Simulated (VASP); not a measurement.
**CaO: relaxation of cell and atoms with PBE+D3(BJ)**

Crystal: CaO.

```
CELL_PARAMETERS angstrom
0.00000 2.10400 2.10400
2.10400 0.00000 2.10400
2.10400 2.10400 0.00000
ATOMIC_POSITIONS crystal
Ca 0.00000 0.00000 0.00000
O 0.50000 0.50000 0.50000
```

- Program: VASP 6.6.1
- Task: relaxation of cell and atoms
- Functional: PBE
- Dispersion: D3(BJ)
- Potentials or basis: VASP PAW PBE potentials, release 64 (Ca_sv, O)
- Cutoff: 600 eV
- k mesh: 14 × 14 × 14
- Occupations: gaussian, width 0.02 eV
- Spin: no spin polarisation
- Target pressure: 100 GPa
- Dipole correction: no
- Further INCAR settings: ALGO = Normal; EDIFF = 1e-07; IBRION = 2; EDIFFG = -0.004; NSW = 70; ISIF = 3

The relaxed volume is 9.37 Å³/atom. The relaxed cell is a = 2.981 Å, b = 2.981 Å, c = 2.981 Å, α = 60.00°, β = 60.00°, γ = 60.00°. The space group after relaxing (to 0.1 Å) is Fm-3m (No. 225), the energy change on relaxing (the run minimises the enthalpy) is -35.6 meV/atom and the ionic steps are 3. The pressure after relaxing is 100.0 GPa and the band gap on the k mesh is 3.05 eV (least direct gap 3.12 eV). The dispersion energy per atom is -0.410 eV.

Step by step:
| step | energy change (eV) | largest force (eV/Å) | pressure (GPa) | volume (Å³) |
| --- | --- | --- | --- | --- |
| 1 | 0.0000 | 0.0000 | 102.89 | 18.63 |
| 2 | -0.2767 | 0.0000 | 91.56 | 19.08 |
| 3 | -0.0712 | 0.0000 | 99.99 | 18.74 |

Final structure:
```
Ca O
1.0
     0.00000    2.10822    2.10822
     2.10822    0.00000    2.10822
     2.10822    2.10822    0.00000
Ca O
1 1
Cartesian
  0.0000 0.0000 0.0000
  2.1082 2.1082 2.1082
```

Levels at points of the mesh, in eV from the valence-band top:
| k point | band 4 | band 5 | band 6 | band 7 | band 8 | band 9 | band 10 | band 11 | band 12 |
| --- | --- | --- | --- | --- | --- | --- | --- | --- | --- |
| (0.00, 0.00, 0.00) | -16.64 | -16.23 | 0.00 | 0.00 | 0.00 | 6.90 | 6.90 | 6.90 | 8.71 |
| (0.50, 0.00, 0.00) | -16.75 | -12.62 | -3.70 | -2.32 | -2.32 | 8.94 | 10.51 | 10.51 | 11.89 |
| (0.50, 0.50, 0.00) | -17.42 | -16.38 | -0.57 | -0.08 | -0.08 | 3.05 | 11.13 | 11.42 | 12.31 |

Wall time 83 s on 1 thread of Intel(R) Xeon(R) Processor (Emerald Rapids) (shared host), peak memory 0.18 GiB.

Caveat: the cell is relaxed towards a set pressure, so the run minimises the enthalpy, not the energy. A k mesh can miss the band edges.
